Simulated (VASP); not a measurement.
Set up this calculation in VASP 6.6.1, as the native input.

| Item | Value |
| --- | --- |
| Task | single point |
| Functional | PBEsol |
| Potentials or basis | VASP PAW PBE potentials, release 64 (P) |
| Cutoff | 400 eV |
| k mesh | 10 × 8 × 1 |
| Occupations | gaussian, width 0.03 eV |
| Spin | no spin polarisation |
| Dipole correction | yes |
| Further INCAR settings | ALGO = Normal; EDIFF = 1e-06; NBANDS = 18; NELMDL = -8 |

The structure of P lies in POSCAR:

```
P
1.0
    3.2841012764      0.0000000000      0.0000000000
    0.0000000000      4.3259533917      0.0000000000
    0.0000000000      0.0000000000     18.1262871622
P
4
Direct
    0.0000000000      0.0786216009      0.4413479676
    0.5000000000      0.4213783991      0.4413479676
    0.5000000000      0.5786216009      0.5586520324
    0.0000000000      0.9213783991      0.5586520324
```

These files were run (other wordings do the same):

INCAR

```
PREC = Accurate
ENCUT = 400
EDIFF = 1E-6
ISMEAR = 0
SIGMA = 0.03
LREAL = F
LASPH = T
NELM = 120
ALGO = Normal
ISIF = 2
LWAVE = F
LCHARG = F
LDIPOL = T
IDIPOL = 3
DIPOL = 0.5 0.5 0.500
GGA = PS
NBANDS = 18
GGA_COMPAT = F
NELMDL = -8
```

KPOINTS

```
Automatic mesh
0
Gamma
  10 8 1
```

Potentials or basis: VASP PAW PBE potentials, release 64 (P).

Command:

```console
$ cat potpaw_PBE.64/P/POTCAR > POTCAR
$ mpirun -np 1 vasp_std > vasp.out
```

It gave:

The largest force is 0.013 eV/Å and the band gap on the k mesh is 0.58 eV.

Caveat: the PAW data sets were made with another functional, which shifts forces and pressure a little.

Run time: 110 s on 1 thread of Intel Xeon 8481C (shared host), peak memory 0.28 GiB.
